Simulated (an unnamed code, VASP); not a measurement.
# Two plane-wave programs on Ni

```xyz
2
Lattice="0.0000 2.2848 2.2848 2.2848 0.0000 2.2848 2.2848 2.2848 0.0000" Properties=species:S:1:pos:R:3 pbc="T T T"
Ni    0.0000    0.0000    0.0000
Ni    2.2848    2.2848    2.2848
```

Alike in both runs: functional PBEsol; k mesh 12 × 12 × 12; occupations fermi-dirac, width 0.05 eV; collinear spin.

The unnamed code relaxed the structure, and its values are those at the end. VASP's run is a single point on that final structure, the one shown.

```csv
,VASP,unnamed code
version,VASP 6.6.1,unnamed code
potentials or method,"VASP PAW PBE potentials, release 64 (Ni)","plane waves (420 eV) with PAW, scalar-relativistic"
plane-wave cutoff (eV),520,420
valence electrons in the cell,20,36
```

```tsv
	VASP	unnamed code	unnamed code less VASP
pressure (GPa)	-0.1	0.0	+0.10
net moment per atom (μB)	0.00	0.00	0.000
```

VASP's potentials were made for PBE, not for PBEsol, and the unnamed code warns of the same on its side. VASP's potentials hold 20 valence electrons a cell and the unnamed code's 36, so a difference there can come from the potentials and not from the codes. The unnamed code's warnings: seeded moment not kept.
